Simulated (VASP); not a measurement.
# InAs (Fm-3m) in VASP: notebook

Aim: see how the results for InAs move with the level of theory and the settings. Levels: PBEsol, r2SCAN, PBE. Tasks: single point.

All numbers are computed with VASP 6.6.1; they aren't measurements. Logs are shortened: lines on timing, memory, paths and dates and some standing lists are left out, and cuts for length are marked.

## (1) The cell of the first run

It takes space group Fm-3m (No. 225, cubic). Conventional cell: a = 5.683 Å, b = 5.683 Å, c = 5.683 Å, α = 90.00°, β = 90.00°, γ = 90.00°. Within 3.7 Å of In (site symmetry m-3m) lie 6 As at 2.84 Å. Within 3.7 Å of As (site symmetry m-3m) lie 6 In at 2.84 Å.

## (2) Single point, PBEsol

Input file INCAR:

```
SYSTEM = InAs
PREC     = Accurate       ! precision mode
ENCUT    = 500            ! plane-wave cutoff, eV
EDIFF    = 1E-6           ! SCF threshold, eV
ISMEAR   = -1             ! smearing method
SIGMA    = 0.02           ! smearing width, eV
LREAL    = .FALSE.        ! projectors in reciprocal space
LASPH    = .TRUE.         ! aspherical terms in the spheres
NELM     = 120            ! most SCF steps
ALGO     = Normal         ! electronic algorithm
ISIF     = 2              ! what is computed and relaxed
LWAVE    = .FALSE.        ! write WAVECAR
LCHARG   = .FALSE.        ! write CHGCAR
GGA      = PS             ! functional
NBANDS   = 16             ! bands
GGA_COMPAT= .FALSE.
```

Input file KPOINTS:

```
Automatic mesh
0
G
  4 4 4
  0 0 0
```

Input file POSCAR:

```
InAs
1.0
    0.0000000000      2.8414336054      2.8414336054
    2.8414336054      0.0000000000      2.8414336054
    2.8414336054      2.8414336054      0.0000000000
In As
1 1
Direct
    0.0000000000      0.0000000000      0.0000000000
    0.5000000000      0.5000000000      0.5000000000
```

Potentials or basis: VASP PAW PBE potentials, release 64 (In_d, As).

The run is started by

```
$ cat potpaw_PBE.64/In_d/POTCAR potpaw_PBE.64/As/POTCAR > POTCAR
$ mpirun -np 1 vasp_std > vasp.out
```

OUTCAR:

```text
SYSTEM = InAs
   PREC = Accurate
   ENCUT = 500
   EDIFF = 1E-6
   ISMEAR = -1
   LREAL = .FALSE.
   LASPH = .TRUE.
   NELM = 120
   ISIF = 2
   GGA = PS

 ion  position               nearest neighbor table
   1  0.000  0.000  0.000-   2 2.84   2 2.84   2 2.84   2 2.84   2 2.84   2 2.84
   2  0.500  0.500  0.500-   1 2.84   1 2.84   1 2.84   1 2.84   1 2.84   1 2.84

  LATTYP: Found a face centered cubic cell.
 ALAT       =     5.6828672108

  Lattice vectors:

 A1 = (   0.0000000000,   2.8414336054,   2.8414336054)
 A2 = (   2.8414336054,   0.0000000000,   2.8414336054)
 A3 = (   2.8414336054,   2.8414336054,   0.0000000000)

Analysis of symmetry for initial positions (statically):
=====================================================================
 Subroutine PRICEL returns:
 Original cell was already a primitive cell.

 Routine SETGRP: Setting up the symmetry group for a
 face centered cubic supercell.

 Subroutine GETGRP returns: Found 48 space group operations
 (whereof 48 operations were pure point group operations)
 out of a pool of 48 trial point group operations.

The static configuration has the point symmetry O_h .

Analysis of symmetry for dynamics (positions and initial velocities):
=====================================================================
 Subroutine PRICEL returns:
 Original cell was already a primitive cell.

 Routine SETGRP: Setting up the symmetry group for a
 face centered cubic supercell.

 Subroutine GETGRP returns: Found 48 space group operations
 (whereof 48 operations were pure point group operations)
 out of a pool of 48 trial point group operations.

The dynamic configuration has the point symmetry O_h .

 Subroutine INISYM returns: Found 48 space group operations
 (whereof 48 operations are pure point group operations),
 and found     1 'primitive' translations

----------------------------------------------------------------------------------------

                                     Primitive cell

  volume of cell :      45.8820

  direct lattice vectors                    reciprocal lattice vectors
     0.000000000  2.841433605  2.841433605    -0.175967511  0.175967511  0.175967511
     2.841433605  0.000000000  2.841433605     0.175967511 -0.175967511  0.175967511
     2.841433605  2.841433605  0.000000000     0.175967511  0.175967511 -0.175967511

  length of vectors
     4.018393941  4.018393941  4.018393941     0.304784670  0.304784670  0.304784670

  position of ions in fractional coordinates (direct lattice)
     0.000000000  0.000000000  0.000000000
     0.500000000  0.500000000  0.500000000

  ion indices of the primitive-cell ions
   primitive index   ion index
                 1           1
                 2           2

----------------------------------------------------------------------------------------

 KPOINTS: Automatic mesh

Automatic generation of k-mesh.
 Grid dimensions read from file:
 generate k-points for:    4    4    4

 Generating k-lattice:

  Cartesian coordinates                     Fractional coordinates (reciprocal lattice)
    -0.043991878  0.043991878  0.043991878     0.250000000  0.000000000  0.000000000
     0.043991878 -0.043991878  0.043991878     0.000000000  0.250000000  0.000000000
     0.043991878  0.043991878 -0.043991878     0.000000000  0.000000000  0.250000000

  Length of vectors
     0.076196168  0.076196168  0.076196168

  Shift w.r.t. Gamma in fractional coordinates (k-lattice)
     0.000000000  0.000000000  0.000000000

 Subroutine IBZKPT returns following result:
 ===========================================

 Found      8 irreducible k-points:

 Following reciprocal coordinates:
            Coordinates               Weight
  0.000000  0.000000  0.000000      1.000000
  0.250000  0.000000  0.000000      8.000000
  0.500000  0.000000  0.000000      4.000000
  0.250000  0.250000  0.000000      6.000000
  0.500000  0.250000  0.000000     24.000000
 -0.250000  0.250000  0.000000     12.000000
  0.500000  0.500000  0.000000      3.000000
 -0.250000  0.500000  0.250000      6.000000
   k-points           NKPTS =      8   k-points in BZ     NKDIM =      8   number of bands    NBANDS=     16
   number of dos      NEDOS =    301   number of ions     NIONS =      2
   total plane-waves  NPLWV =  27000
   dimension x,y,z NGX =    30 NGY =   30 NGZ =   30
   dimension x,y,z NGXF=    60 NGYF=   60 NGZF=   60
   ions per type =               1   1
   NGX,Y,Z   is equivalent  to a cutoff of  12.41, 12.41, 12.41 a.u.
   NGXF,Y,Z  is equivalent  to a cutoff of  24.82, 24.82, 24.82 a.u.
 SYSTEM =  InAs
   PREC   = accura    normal or accurate (medium, high low for compatibility)
   ISTART =      0    job   : 0-new  1-cont  2-samecut
   ICHARG =      2    charge: 1-file 2-atom 10-const
   ISPIN  =      1    spin polarized calculation?
   LNONCOLLINEAR =      F non collinear calculations
   LSORBIT =      F    spin-orbit coupling
   LASPH  =      T    aspherical Exc in radial PAW
   ENCUT  =  500.0 eV  36.75 Ry    6.06 a.u.   7.33  7.33  7.33*2*pi/ulx,y,z
   NELM   =    120;   NELMIN=  2; NELMDL= -5     # of ELM steps
   EDIFF  = 0.1E-05   stopping-criterion for ELM
   LREAL  =      F    real-space projection
   EDIFFG = 0.1E-04   stopping-criterion for IOM
   NSW    =      0    number of steps for IOM
   IBRION =     -1    ionic relax: 0-MD 1-quasi-New 2-CG
   NFREE  =      0    steps in history (QN), initial steepest desc. (CG)
   ISIF   =      2    stress and relaxation
   ISYM   =      2    0-nonsym 1-usesym 2-fastsym
   POTIM  = 0.5000    time-step for ionic-motion
   TEBEG  =    0.0;   TEEND  =   0.0 temperature during run
   PSTRESS=    0.0 pullay stress
   NELECT =      18.0000    total number of electrons
   NUPDOWN=      -1.0000    fix difference up-down
   EMIN   =  10.00;   EMAX   =-10.00  energy-range for DOS
   EFERMI =   0.00;   METHOD = LEGACY
   ISMEAR =    -1;   SIGMA  =   0.02  broadening in eV -4-tet -1-fermi 0-gaus
   EFERMI_NEDOS =   21; number of points for ismear=-14 and -15
   IALGO  =     38    algorithm
   IMIX   =      4    mixing-type and parameters
     AMIX     =   0.40;   BMIX     =  1.00
     AMIX_MAG =   1.60;   BMIX_MAG =  1.00
  volume/ion in A,a.u.               =      22.94       154.81
  Fermi-wavevector in a.u.,A,eV,Ry     =   1.198445  2.264733 19.541650  1.436271
  Thomas-Fermi vector in A             =   2.334334
   LORBIT       =      0    0 simple, 1 ext, 2 COOP (PROOUT), +10 PAW based schemes
   GGA     = PS    functional components
   LHFCALC =     F    Hartree Fock is set to
   AEXX    =    0.0000 exact exchange contribution
   IVDW    =     0    specifies the selected vdW correction
   LEPSILON=     F    determine dielectric tensor
   LRPA    =     F    only Hartree local field effects (RPA)
 non-spin polarized calculation
  energy-cutoff  :      500.00
  volume of cell :       45.88
 maximum number of plane-waves:      1211
 NGX is ok and might be reduce to    30

 number of electron      17.9999990 magnetization

 Free energy of the ion-electron system (eV)
  ---------------------------------------------------
  ext. energy  EPLUGINS =         0.00000000
  ---------------------------------------------------
  free energy    TOTEN  =        -7.85041627 eV

  energy without entropy =       -7.84309527  energy(sigma->0) =       -7.84675577

 E-fermi :   6.4434     XC(G=0): -10.4045

 val. band max:        6.2115502677   @ k =   0.2500   0.0000   0.0000
 cond. band min:       6.4779661706   @ k =   0.5000   0.2500   0.0000
 fundamental gap:      0.2664159030
 Fermi energy:         6.4433953637

 k-point     1 :       0.0000    0.0000    0.0000
  band No.  band energies     occupation
      1      -8.1792      2.00000
      2      -8.1792      2.00000
      3      -8.1614      2.00000
      4      -8.1614      2.00000
      5      -8.1614      2.00000
      6      -6.0907      2.00000
[... 8 lines left out ...]
     15      13.8216      0.00000
     16      13.8216      0.00000

 k-point     2 :       0.2500    0.0000    0.0000
  band No.  band energies     occupation
      1      -8.2068      2.00000
      2      -8.2068      2.00000
      3      -8.1643      2.00000
      4      -8.1308      2.00000
      5      -8.1308      2.00000
      6      -5.3975      2.00000
[... 8 lines left out ...]
     15      15.0070      0.00000
     16      15.0070      0.00000

 k-point     3 :       0.5000    0.0000    0.0000
  band No.  band energies     occupation
      1      -8.2363      2.00000
      2      -8.2363      2.00000
      3      -8.1701      2.00000
      4      -8.0978      2.00000
      5      -8.0978      2.00000
      6      -4.2524      2.00000
[... 8 lines left out ...]
     15      18.1814      0.00000
     16      18.1814      0.00000

 k-point     4 :       0.2500    0.2500    0.0000
  band No.  band energies     occupation
      1      -8.2988      2.00000
      2      -8.1828      2.00000
      3      -8.1605      2.00000
      4      -8.1189      2.00000
      5      -8.1189      2.00000
      6      -5.0901      2.00000
[... 8 lines left out ...]
     15      17.4275      0.00000
     16      17.6595      0.00000

 k-point     5 :       0.5000    0.2500    0.0000
  band No.  band energies     occupation
      1      -8.3547      2.00000
      2      -8.1867      2.00000
      3      -8.1706      2.00000
      4      -8.1085      2.00000
      5      -8.0877      2.00000
      6      -3.8394      2.00000
[... 8 lines left out ...]
     15      18.5931      0.00000
     16      18.6706      0.00000

 k-point     6 :      -0.2500    0.2500    0.0000
  band No.  band energies     occupation
      1      -8.2717      2.00000
      2      -8.2189      2.00000
      3      -8.1467      2.00000
      4      -8.1262      2.00000
      5      -8.1139      2.00000
      6      -4.3440      2.00000
[... 8 lines left out ...]
     15      16.6853      0.00000
     16      17.8015      0.00000

 k-point     7 :       0.5000    0.5000    0.0000
  band No.  band energies     occupation
      1      -8.4732      2.00000
      2      -8.2042      2.00000
      3      -8.1417      2.00000
      4      -8.0713      2.00000
      5      -8.0713      2.00000
      6      -3.2736      2.00000
[... 8 lines left out ...]
     15      19.5110      0.00000
     16      20.8524      0.00000

 k-point     8 :      -0.2500    0.5000    0.2500
  band No.  band energies     occupation
      1      -8.3938      2.00000
      2      -8.1883      2.00000
      3      -8.1420      2.00000
      4      -8.1420      2.00000
      5      -8.0713      2.00000
      6      -3.2586      2.00000
[... 8 lines left out ...]
     15      17.1008      0.00000
     16      20.8728      0.00000

------------------------ aborting loop because EDIFF is reached ----------------------------------------

  FORCE on cell =-STRESS in cart. coord.  units (eV):
  Direction    XX          YY          ZZ          XY          YZ          ZX
  --------------------------------------------------------------------------------------
  -------------------------------------------------------------------------------------
  Total       -0.0003663     -0.0003663     -0.0003663     -0.0000000      0.0000000     -0.0000000
  in kB       -0.0127923     -0.0127923     -0.0127923     -0.0000000      0.0000000     -0.0000000
  external PRESSURE =      -0.0127923 kB  Pullay stress =       0.0000000 kB

 VOLUME and BASIS-vectors are now :
 -----------------------------------------------------------------------------
  energy-cutoff  :      500.00
  volume of cell :       45.88
      direct lattice vectors                 reciprocal lattice vectors
     0.000000000  2.841433605  2.841433605    -0.175967511  0.175967511  0.175967511
     2.841433605  0.000000000  2.841433605     0.175967511 -0.175967511  0.175967511
     2.841433605  2.841433605  0.000000000     0.175967511  0.175967511 -0.175967511

 POSITION                                       TOTAL-FORCE (eV/Angst)
 -----------------------------------------------------------------------------------
      0.00000      0.00000      0.00000         0.000000     -0.000000     -0.000000
      2.84143      2.84143      2.84143        -0.000000      0.000000      0.000000
 -----------------------------------------------------------------------------------
    total drift:                               -0.000000      0.000000      0.000000

  FREE ENERGIE OF THE ION-ELECTRON SYSTEM (eV)
  ---------------------------------------------------
  free  energy   TOTEN  =        -7.8504162666 eV

  energy  without entropy=       -7.8430952664  energy(sigma->0) =       -7.84675577
```

Run time: 9 s. Hardware: 1 thread of Intel Xeon Platinum 8259CL at 2.50GHz (Skylake/Cascade Lake), shared host; peak memory 0.16 GiB.

Results:

```yaml
Free_energy: -7.8504 eV
Pressure: 0.0 GPa
Band_gap_on_the_k_mesh: zero (bands 9 and 10 overlap by 2.60 eV)
```

Caveat: the k points lie up to 0.48 Å⁻¹ apart, too coarse for converged energies and pressures of a metal; the structure was generated, so it needn't be the stable form of InAs; the PAW data sets were made with another functional, which shifts forces and pressure a little; spin-orbit coupling is left out, which moves the levels of the heavy elements.

[end of part 1 of 2]

The gap in the log of VASP goes by the Fermi energy; the results here count the filled bands.